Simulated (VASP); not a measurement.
A run of VASP 6.6.1 is set up as follows.

INCAR

```
SYSTEM = Al24N23
  PREC = Accurate
  ENCUT = 520
  EDIFF = 1E-6
  ISMEAR = 0
  SIGMA = 0.05
  LREAL = Auto
  LASPH = .TRUE.
  NELM = 150
  ALGO = Normal
  ISIF = 2
  LWAVE = .FALSE.
  LCHARG = .TRUE.
  ISPIN = 2
  MAGMOM = 0.2 0 0 0 0 0 0 0 0 0 0 0 0.2 0 0.2 0 0 0 0 0 0 0 0 0.2 0 0 0 0 0 0 0 0 0 0 0 0 0 0 0 0 0 0 0 0 0 0 0
  LORBIT = 11
  GGA = PE
  LELF = .TRUE.
  LVHAR = .TRUE.
  NBANDS = 126
  LUSENCCL = .FALSE.
```

File KPOINTS:

```
Automatic mesh
0
G
  2 2 2
  0 0 0
```

Contents of POSCAR:

```
Al24N23
1.0
   -4.6695000000      2.6959370000      4.9810000000
    4.6695000000     -2.6959370000      4.9810000000
    4.6695000000      8.0878110000     -4.9810000000
Al N
24 23
Direct
    0.1615461902      0.0101704293      0.1664532736
    0.6662205517      0.4974646515      0.1669146829
    0.4974109491      0.8290352791      0.3327985490
   -0.0002917272      0.3343712014      0.3343116573
    0.8339999717      0.6680038053      0.5013588698
    0.3338736477      0.1668939275      0.4983854043
    0.1668388244      0.5001703044      0.6669332647
    0.6667757194      0.0000141977      0.6666886799
    0.4991836615      0.3333683267      0.8323744992
    0.0021522721      0.8354613984      0.8351818579
    0.8319190663      0.1669255251     -0.0005900577
    0.3312930119      0.6629952729      0.0007674600
    0.2404692447      0.4078839292      0.1663425879
    0.7450206858      0.9150512636      0.1668752459
    0.5851457509      0.2405217319      0.3235445342
    0.0817252096      0.7523804778      0.3331949090
    0.9186265637      0.0826994662      0.5016720482
    0.4167568271      0.5817075331      0.4989930193
    0.2530526325      0.9178105171      0.6696777638
    0.7500253507      0.4149575134      0.6640041583
    0.5833879679      0.7480729670      0.8320930494
    0.0843226829      0.2495629028      0.8345399218
    0.9148574987      0.5859816084      0.0001782356
    0.4275996999      0.0844037116      0.0107799492
    0.8556042015      0.6906473609      0.1667779655
    0.6923375471      0.0174694035      0.3360357864
    0.1894063255      0.5271352520      0.3346907524
    0.0273519494      0.8587773561      0.5026391880
    0.5240303847      0.3535744435      0.4930969095
    0.3583018599      0.6898580289      0.6661862946
    0.8588643704      0.1904405373      0.6673230491
    0.6909425148      0.5230230219      0.8309073878
    0.1975319053      0.0273159627      0.8403184938
    0.0206350605      0.3594329523     -0.0015144127
    0.5227956847      0.8488156256     -0.0020843240
    0.4365097366      0.5982622282      0.1667641511
    0.9314580567      0.1079863289      0.1669161821
    0.7762244566      0.4435583369      0.3352499001
    0.2735729807      0.9431676910      0.3302878893
    0.1080295949      0.2742794869      0.5001142252
    0.6069722562      0.7737383959      0.5006181123
    0.4410799978      0.1080372304      0.6656952131
    0.9420879381      0.6091454956      0.6679764135
    0.7745486030      0.9410367559      0.8336093133
    0.2730514971      0.4399376994      0.8329749993
    0.1097609464      0.7792059078      0.0030405313
    0.6072960309      0.2750803386     -0.0013385209
```

Potentials or basis: VASP PAW PBE potentials, release 64 (Al, N).

Run with:

```sh
$ cat potpaw_PBE.64/Al/POTCAR potpaw_PBE.64/N/POTCAR > POTCAR
$ mpirun -np 1 vasp_std > vasp.out
```

(1) Estimate the net moment.

(2) Estimate the largest force.

(3) Estimate the pressure.

Results:

(1) 0.00 μB per cell.

(2) 0.242 eV/Å.

(3) 3.0 GPa.

Caveat: the k points lie up to 0.46 Å⁻¹ apart.

The PBE single point behind this (47 atoms in its input) took 7.5 min of wall time on one NVIDIA H100 GPU, with one MPI rank of AMD EPYC 7R13 (Zen 3). The host and GPU were shared, so the time is rough.
